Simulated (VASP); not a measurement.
# W9C8 in VASP: notebook

W9C8 is run at these levels: PBEsol; tasks: single point.

Program: VASP 6.6.1. These are calculated values, not measurements. Logs are shortened: lines on timing, memory, paths and dates and some standing lists are left out, and cuts for length are marked.

## (1) The cell of the first run

The cell holds a slab with vacuum, 17 atoms: a = 5.710 Å, b = 5.710 Å, c = 16.205 Å, α = 90.00°, β = 90.00°, γ = 120.00°.

## (2) Single point, PBEsol

INCAR reads:

```
PREC = Accurate ; ENCUT = 520
EDIFF = 1E-7 ; ISMEAR = -1
SIGMA = 0.15 ; LREAL = Auto
LASPH = T ; NELM = 60
ALGO = Normal ; ISIF = 2
LWAVE = F ; LCHARG = T
GGA = PS ; LVHAR = T
NBANDS = 93 ; KPAR = 2
```

KPOINTS reads:

```
Automatic mesh
0
Gamma
  5 5 1
```

POSCAR reads:

```
W9C8
1.0
    5.7102600000      0.0000000000      0.0000000000
   -2.8551300000      4.9452300000      0.0000000000
    0.0000000000      0.0000000000     16.2045300000
W C
9 8
Direct
    0.0000000000      0.0000000000      0.0617110771
   -0.0015624905     -0.0060421861      0.2385769288
    0.0000000000      0.5000000000      0.0617110771
   -0.0023557505      0.4939624648      0.2292213350
    0.5000000000      0.0000000000      0.0617110771
    0.4966832782     -0.0053876159      0.2379771582
    0.5000000000      0.5000000000      0.0617110771
    0.4970745340      0.4922181577      0.2383727883
    1.0007660132      0.4898870224      0.3863793643
    0.3316283837      0.1637838887      0.1462068940
    0.3292923653      0.1581206536      0.3109746472
    0.3341574346      0.6647486568      0.1440530518
    0.3195175767      0.6540029483      0.3188957039
    0.8308137939      0.1612440675      0.1439210517
    0.8342090160      0.1701577075      0.3191818584
    0.8309712990      0.6647992106      0.1442496018
    0.8363041428      0.6501812858      0.3202647655
```

Potentials or basis: VASP PAW PBE potentials, release 64 (W_sv, C).

Command:

```bash
$ cat potpaw_PBE.64/W_sv/POTCAR potpaw_PBE.64/C/POTCAR > POTCAR
$ mpirun -np 2 vasp_std > vasp.out
```

OUTCAR:

```text
PREC = Accurate
   ENCUT = 520
   EDIFF = 1E-7
   ISMEAR = -1
   LREAL = Auto
   LASPH = T
   NELM = 60
   ISIF = 2
   GGA = PS

 ion  position               nearest neighbor table
   1  0.000  0.000  0.062-  14 2.11  16 2.13  10 2.14   7 2.86   3 2.86   3 2.86   7 2.86   5 2.86
                             5 2.86   2 2.87
   2  0.998  0.994  0.239-  11 2.01  15 2.13  17 2.16  10 2.23  16 2.23  14 2.26   6 2.84   8 2.85
                             4 2.86   4 2.86   8 2.86   1 2.87   6 2.87
   3  0.000  0.500  0.062-  12 2.12  16 2.12  14 2.14   4 2.71   5 2.86   1 2.86   1 2.86   5 2.86
                             7 2.86   7 2.86
   4  0.998  0.494  0.229-  14 2.15  17 2.15  13 2.16  12 2.16  16 2.16  15 2.17   9 2.55   3 2.71
                             2 2.86   8 2.86   6 2.86   6 2.86   8 2.86   2 2.86
   5  0.500  0.000  0.062-  14 2.11  12 2.13  10 2.14   7 2.86   3 2.86   7 2.86   3 2.86   1 2.86
                             1 2.86   6 2.86
   6  0.497  0.995  0.238-  11 2.02  15 2.13  13 2.13  10 2.22  12 2.23  14 2.25   8 2.84   2 2.84
                             5 2.86   4 2.86   4 2.86   2 2.87   8 2.87
   7  0.500  0.500  0.062-  12 2.11  16 2.11  10 2.15   5 2.86   1 2.86   5 2.86   1 2.86   3 2.86
                             3 2.86   8 2.86
   8  0.497  0.492  0.238-  11 2.03  13 2.13  17 2.14  10 2.21  16 2.25  12 2.26   6 2.84   2 2.85
                             4 2.86   4 2.86   7 2.86   2 2.86   6 2.87
   9  0.001  0.490  0.386-  13 1.92  15 1.92  17 1.93   4 2.55
  10  0.332  0.164  0.146-   1 2.14   5 2.14   7 2.15   8 2.21   6 2.22   2 2.23
  11  0.329  0.158  0.311-   2 2.01   6 2.02   8 2.03
  12  0.334  0.665  0.144-   7 2.11   3 2.12   5 2.13   4 2.16   6 2.23   8 2.26
  13  0.320  0.654  0.319-   9 1.92   8 2.13   6 2.13   4 2.16
  14  0.831  0.161  0.144-   1 2.11   5 2.11   3 2.14   4 2.15   6 2.25   2 2.26
  15  0.834  0.170  0.319-   9 1.92   6 2.13   2 2.13   4 2.17
  16  0.831  0.665  0.144-   7 2.11   3 2.12   1 2.13   4 2.16   2 2.23   8 2.25
  17  0.836  0.650  0.320-   9 1.93   8 2.14   4 2.15   2 2.16

  LATTYP: Found a hexagonal cell.
 ALAT       =     5.7102600000
 C/A-ratio  =     2.8377919744

  Lattice vectors:

 A1 = (   5.7102600000,   0.0000000000,   0.0000000000)
 A2 = (  -2.8551300000,   4.9452300000,   0.0000000000)
 A3 = (   0.0000000000,   0.0000000000,  16.2045300000)

Analysis of symmetry for initial positions (statically):
=====================================================================
 Subroutine PRICEL returns:
 Original cell was already a primitive cell.

 Routine SETGRP: Setting up the symmetry group for a
 hexagonal supercell.

 Subroutine GETGRP returns: Found  1 space group operations
 (whereof  1 operations were pure point group operations)
 out of a pool of 24 trial point group operations.

The static configuration has the point symmetry C_1 .

Analysis of symmetry for dynamics (positions and initial velocities):
=====================================================================
 Subroutine PRICEL returns:
 Original cell was already a primitive cell.

 Routine SETGRP: Setting up the symmetry group for a
 hexagonal supercell.

 Subroutine GETGRP returns: Found  1 space group operations
 (whereof  1 operations were pure point group operations)
 out of a pool of 24 trial point group operations.

The dynamic configuration has the point symmetry C_1 .

 Subroutine INISYM returns: Found  1 space group operations
 (whereof  1 operations are pure point group operations),
 and found     1 'primitive' translations

----------------------------------------------------------------------------------------

                                     Primitive cell

  volume of cell :     457.5924

  direct lattice vectors                    reciprocal lattice vectors
     5.710260000  0.000000000  0.000000000     0.175123374  0.101107532  0.000000000
    -2.855130000  4.945230000  0.000000000     0.000000000  0.202215064  0.000000000
     0.000000000  0.000000000 16.204530000     0.000000000  0.000000000  0.061711139

  length of vectors
     5.710260000  5.710259808 16.204530000     0.202215057  0.202215064  0.061711139

  position of ions in fractional coordinates (direct lattice)
     0.000000000  0.000000000  0.061711077
     0.998437510  0.993957814  0.238576929
     0.000000000  0.500000000  0.061711077
     0.997644249  0.493962465  0.229221335
     0.500000000  0.000000000  0.061711077
     0.496683278  0.994612384  0.237977158
[... 9 lines left out ...]
     0.830971299  0.664799211  0.144249602
     0.836304143  0.650181286  0.320264765

  ion indices of the primitive-cell ions
   primitive index   ion index
                 1           1
                 2           2
                 3           3
                 4           4
                 5           5
                 6           6
[... 9 lines left out ...]
                16          16
                17          17

----------------------------------------------------------------------------------------

 KPOINTS: Automatic mesh

Automatic generation of k-mesh.
 Grid dimensions read from file:
 generate k-points for:    5    5    1

 Generating k-lattice:

  Cartesian coordinates                     Fractional coordinates (reciprocal lattice)
     0.035024675  0.020221506  0.000000000     0.200000000  0.000000000  0.000000000
     0.000000000  0.040443013  0.000000000     0.000000000  0.200000000  0.000000000
     0.000000000  0.000000000  0.061711139     0.000000000  0.000000000  1.000000000

  Length of vectors
     0.040443011  0.040443013  0.061711139

  Shift w.r.t. Gamma in fractional coordinates (k-lattice)
     0.000000000  0.000000000  0.000000000

 Subroutine IBZKPT returns following result:
 ===========================================

 Found     13 irreducible k-points:

 Following reciprocal coordinates:
            Coordinates               Weight
  0.000000  0.000000  0.000000      1.000000
  0.200000 -0.000000  0.000000      2.000000
  0.000000  0.200000  0.000000      2.000000
 -0.200000  0.200000  0.000000      2.000000
  0.400000 -0.000000  0.000000      2.000000
  0.000000  0.400000  0.000000      2.000000
 -0.400000  0.400000  0.000000      2.000000
  0.200000  0.200000  0.000000      2.000000
 -0.200000  0.400000  0.000000      2.000000
 -0.400000  0.200000  0.000000      2.000000
  0.400000  0.200000  0.000000      2.000000
 -0.200000 -0.400000  0.000000      2.000000
  0.400000  0.400000  0.000000      2.000000
   k-points           NKPTS =     13   k-points in BZ     NKDIM =     13   number of bands    NBANDS=     93
   number of dos      NEDOS =    301   number of ions     NIONS =     17
   total plane-waves  NPLWV = 222264
   dimension x,y,z NGX =    42 NGY =   42 NGZ =  126
   dimension x,y,z NGXF=    84 NGYF=   84 NGZF=  252
   ions per type =               9   8
   NGX,Y,Z   is equivalent  to a cutoff of  12.23, 12.23, 12.93 a.u.
   NGXF,Y,Z  is equivalent  to a cutoff of  24.46, 24.46, 25.85 a.u.
 SYSTEM =  unknown system
   PREC   = accura    normal or accurate (medium, high low for compatibility)
   ISTART =      0    job   : 0-new  1-cont  2-samecut
   ICHARG =      2    charge: 1-file 2-atom 10-const
   ISPIN  =      1    spin polarized calculation?
   LNONCOLLINEAR =      F non collinear calculations
   LSORBIT =      F    spin-orbit coupling
   LASPH  =      T    aspherical Exc in radial PAW
   ENCUT  =  520.0 eV  38.22 Ry    6.18 a.u.  10.62 10.62 30.13*2*pi/ulx,y,z
   NELM   =     60;   NELMIN=  2; NELMDL= -5     # of ELM steps
   EDIFF  = 0.1E-06   stopping-criterion for ELM
   LREAL  =      T    real-space projection
   EDIFFG = 0.1E-05   stopping-criterion for IOM
   NSW    =      0    number of steps for IOM
   IBRION =     -1    ionic relax: 0-MD 1-quasi-New 2-CG
   NFREE  =      0    steps in history (QN), initial steepest desc. (CG)
   ISIF   =      2    stress and relaxation
   ISYM   =      2    0-nonsym 1-usesym 2-fastsym
   POTIM  = 0.5000    time-step for ionic-motion
   TEBEG  =    0.0;   TEEND  =   0.0 temperature during run
   PSTRESS=    0.0 pullay stress
   NELECT =     158.0000    total number of electrons
   NUPDOWN=      -1.0000    fix difference up-down
   EMIN   =  10.00;   EMAX   =-10.00  energy-range for DOS
   EFERMI =   0.00;   METHOD = LEGACY
   ISMEAR =    -1;   SIGMA  =   0.15  broadening in eV -4-tet -1-fermi 0-gaus
   EFERMI_NEDOS =   21; number of points for ismear=-14 and -15
   IALGO  =     38    algorithm
   IMIX   =      4    mixing-type and parameters
     AMIX     =   0.40;   BMIX     =  1.00
     AMIX_MAG =   1.60;   BMIX_MAG =  1.00
  volume/ion in A,a.u.               =      26.92       181.65
  Fermi-wavevector in a.u.,A,eV,Ry     =   1.148509  2.170367 17.947064  1.319072
  Thomas-Fermi vector in A             =   2.285183
   LORBIT       =      0    0 simple, 1 ext, 2 COOP (PROOUT), +10 PAW based schemes
   GGA     = PS    functional components
   LHFCALC =     F    Hartree Fock is set to
   AEXX    =    0.0000 exact exchange contribution
   IVDW    =     0    specifies the selected vdW correction
   LEPSILON=     F    determine dielectric tensor
   LRPA    =     F    only Hartree local field effects (RPA)
 non-spin polarized calculation
  energy-cutoff  :      520.00
  volume of cell :      457.59
 maximum number of plane-waves:     12349
   NGX = 21   NGY = 21   NGZ = 61

 number of electron     157.9999995 magnetization

 Free energy of the ion-electron system (eV)
  ---------------------------------------------------
  ext. energy  EPLUGINS =         0.00000000
  ---------------------------------------------------
  free energy    TOTEN  =      -187.12881999 eV

  energy without entropy =     -186.61223716  energy(sigma->0) =     -186.87052857

 E-fermi :   2.0582     XC(G=0):  -6.8212

 val. band max:        2.0488421903   @ k =  -0.2000  -0.4000   0.0000
 cond. band min:       2.1093117238   @ k =   0.0000   0.2000   0.0000
 fundamental gap:      0.0604695335
 Fermi energy:         2.0581608294

 k-point     1 :       0.0000    0.0000    0.0000
  band No.  band energies     occupation
      1     -72.4342      2.00000
      2     -71.9020      2.00000
      3     -71.8722      2.00000
      4     -71.8384      2.00000
      5     -71.8361      2.00000
      6     -71.8061      2.00000
[... 1211 lines left out ...]
     90       4.1975      0.00000
     91       4.2877      0.00000
 [bands above 91 left out]

------------------------ aborting loop because EDIFF is reached ----------------------------------------

  FORCE on cell =-STRESS in cart. coord.  units (eV):
  Direction    XX          YY          ZZ          XY          YZ          ZX
  --------------------------------------------------------------------------------------
  -------------------------------------------------------------------------------------
  Total        7.5963329      6.6363242      1.1300272     -0.0339629      2.0696780     -0.5312086
  in kB       26.5971899     23.2358927      3.9565865     -0.1189150      7.2466042     -1.8599311
  external PRESSURE =      17.9298897 kB  Pullay stress =       0.0000000 kB

 VOLUME and BASIS-vectors are now :
 -----------------------------------------------------------------------------
  energy-cutoff  :      520.00
  volume of cell :      457.59
      direct lattice vectors                 reciprocal lattice vectors
     5.710260000  0.000000000  0.000000000     0.175123374  0.101107532  0.000000000
    -2.855130000  4.945230000  0.000000000     0.000000000  0.202215064  0.000000000
     0.000000000  0.000000000 16.204530000     0.000000000  0.000000000  0.061711139

 POSITION                                       TOTAL-FORCE (eV/Angst)
 -----------------------------------------------------------------------------------
      0.00000      0.00000      1.00000         0.013682     -0.172626      0.239996
      2.86346      4.91535      3.86603        -0.007101      0.036537     -0.030565
     -1.42756      2.47261      1.00000         0.002047     -0.123614     -0.879496
      4.28648      2.44276      3.71442         0.015120      0.041578     -0.046221
      2.85513      0.00000      1.00000        -0.009514     -0.157636      0.176585
     -0.00356      4.91859      3.85631         0.040587      0.027287      0.012788
[... 9 lines left out ...]
      2.84697      3.28759      2.33750         0.001282      0.028502     -0.016237
      2.91916      3.21530      5.18974        -0.048347      0.140916      0.008046
 -----------------------------------------------------------------------------------
    total drift:                               -0.000254      0.002759      0.003349

  FREE ENERGIE OF THE ION-ELECTRON SYSTEM (eV)
  ---------------------------------------------------
  free  energy   TOTEN  =      -187.1288199909 eV

  energy  without entropy=     -186.6122371551  energy(sigma->0) =     -186.87052857
```

It took 6.6 min on 2 MPI ranks of AMD EPYC 9R45 (Zen 5), shared host; peak memory 0.68 GiB.

Results:

- Free energy: -187.1288 eV
- Largest force: 0.888 eV/Å
- Band gap on the k mesh: zero (bands 79 and 80 overlap by 0.46 eV)

Forces in eV/Å, atoms in the order of the input:
```
W    0.014 -0.173  0.240
W   -0.007  0.037 -0.031
W    0.002 -0.124 -0.879
W    0.015  0.042 -0.046
W   -0.010 -0.158  0.177
W    0.041  0.027  0.013
W    0.016 -0.141  0.214
W    0.006  0.067 -0.010
W   -0.237  0.083  0.184
C    0.011  0.023  0.002
C    0.037  0.054  0.095
C    0.011  0.025 -0.007
C    0.062  0.050  0.037
C    0.009  0.015 -0.004
C    0.077  0.002  0.024
C    0.001  0.029 -0.016
C   -0.048  0.141  0.008
```

Levels at points of the mesh, in eV from the Fermi level:
```tsv
k point	band 77	band 78	band 79	band 80	band 81	band 82
(0.00, 0.00, 0.00)	0.06	0.10	0.41	0.47	0.47	1.01
```

Caveat: there is no dipole correction, which matters where the two faces differ; the PAW data sets were made with another functional, which shifts forces and pressure a little; spin-orbit coupling is left out, which moves the levels of the heavy elements.

## (3) Single point, PBEsol

INCAR reads:

```
ALGO = Normal ; EDIFF = 1E-6
ENCUT = 520 ; GGA = PS
ISIF = 2 ; ISMEAR = -1
KPAR = 2 ; LASPH = T
LCHARG = F ; LREAL = Auto
LWAVE = F ; NBANDS = 93
NELM = 60 ; PREC = Accurate
SIGMA = 0.15
```

KPOINTS reads:

```
k-points
0
Gamma
  5 5 1
```

POSCAR reads:

```
W9C8
1.0
    5.7102600000      0.0000000000      0.0000000000
   -2.8551300000      4.9452300000      0.0000000000
    0.0000000000      0.0000000000     16.2045300000
W C
9 8
Direct
    0.0000000000      0.0000000000      0.0617110771
   -0.0032676924     -0.0065301311      0.2351968863
    0.0000000000      0.5000000000      0.0617110771
   -0.0032742469      0.5032801306      0.2351971949
    0.5000000000      0.0000000000      0.0617110771
    0.5000001645      0.0000076842      0.2382547349
    0.5000000000      0.5000000000      0.0617110771
    0.5065432290      0.5032770973      0.2351970097
    1.1666665259      0.3333351533      0.3761050768
    0.3341271230      0.1658725681      0.1445867298
    0.3343719412      0.1656424474      0.3185680794
    0.3341277081      0.6682550660      0.1445885194
    0.3343713217      0.6687559527      0.3185720289
    0.8317451689      0.1658723659      0.1445875320
    0.8312576482      0.1656426496      0.3185699308
    0.8333332375      0.6666626224      0.1430462963
    0.8333340740      0.6666842594      0.3094445812
```

Potentials or basis: VASP PAW PBE potentials, release 64 (W_sv, C).

Command:

```bash
$ cat potpaw_PBE.64/W_sv/POTCAR potpaw_PBE.64/C/POTCAR > POTCAR
$ mpirun -np 2 vasp_std > vasp.out
```

Run time: 6.6 min. Hardware: 2 MPI ranks of AMD EPYC 9R45 (Zen 5), shared host; peak memory 0.68 GiB.

The run converged. Its results:

```yaml
Free_energy: -189.1622 eV
Largest_force: 0.367 eV/Å
Band_gap_on_the_k_mesh: zero (bands 79 and 80 overlap by 0.67 eV)
```

Forces in eV/Å, atoms in the order of the input:
```
W    0.000  0.222 -0.217
W    0.000  0.022 -0.021
W    0.193 -0.111 -0.217
W    0.021 -0.011 -0.020
W    0.000  0.000  0.367
W    0.000  0.000  0.000
W   -0.193 -0.111 -0.217
W   -0.020 -0.011 -0.020
W   -0.001  0.001  0.164
C    0.002 -0.001 -0.003
C    0.060 -0.035  0.024
C    0.000  0.003 -0.003
C    0.000  0.068  0.024
C   -0.003 -0.001 -0.003
C   -0.059 -0.035  0.024
C    0.000  0.000  0.003
C    0.000  0.000  0.115
```

Levels at points of the mesh, in eV from the Fermi level:
```
           k point  band 75  band 76  band 77  band 78  band 79  band 80  band 81  band 82  band 83  band 84
(0.00, 0.00, 0.00)    -1.03     0.07     0.20     0.20     0.43     0.51     0.51     0.99     1.39     1.39
```

Caveat: there is no dipole correction, which matters where the two faces differ; the PAW data sets were made with another functional, which shifts forces and pressure a little; spin-orbit coupling is left out, which moves the levels of the heavy elements.

The gap in the log of VASP goes by the Fermi energy; the results here count the filled bands.